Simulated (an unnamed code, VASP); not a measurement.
# NaB in VASP and in the unnamed code

```
Na B
1.0
    -0.04915    2.76530    2.63007
     2.64864   -0.02614    2.60707
     2.63056    2.72421   -0.00806
Na B
1 1
Cartesian
  -0.0170 2.7570 2.6053
  2.5944 2.7998 2.5416
```

Alike in both runs: task single point; functional PBE; k mesh 6 × 6 × 6; occupations fermi-dirac, width 0.15 eV; no spin polarisation.

|  | VASP | unnamed code |
| --- | --- | --- |
| version | VASP 6.6.1 | unnamed code |
| potentials or method | VASP PAW PBE potentials, release 64 (Na_pv, B), cutoff 520 eV | plane waves, PAW |
| valence electrons in the cell | 10 | 12 |

```csv
,VASP,unnamed code,unnamed code less VASP
pressure (GPa),0.7,0.6,-0.03
"traceless stress, the component that is largest in VASP (GPa)",-1.93,-1.91,+0.013
rms of the force components (eV/Å),0.135,0.134,-0.0006
```

Atom by atom the forces differ by 0.001 eV/Å (rms over components). The functional is the same, so the differences come from potentials, cutoffs and numerics. VASP's potentials hold 10 valence electrons a cell and the unnamed code's 12, so a difference there can come from the potentials and not from the codes. The unnamed code's warnings: stress scf threshold loose.

How long it took:

|  | VASP | unnamed code |
| --- | --- | --- |
| wall time | not given | 3.4 s |
| run on | 1 core | 1 thread |
| processor | AMD EPYC 7R13 | Arm Neoverse V2 |
| launch command | `mpirun -np 1 vasp_std > vasp.out` | not recorded |

Each run was timed once on a host shared with other jobs, which can slow it. A run may also have computed things that aren't shown. The unnamed code was a development build.
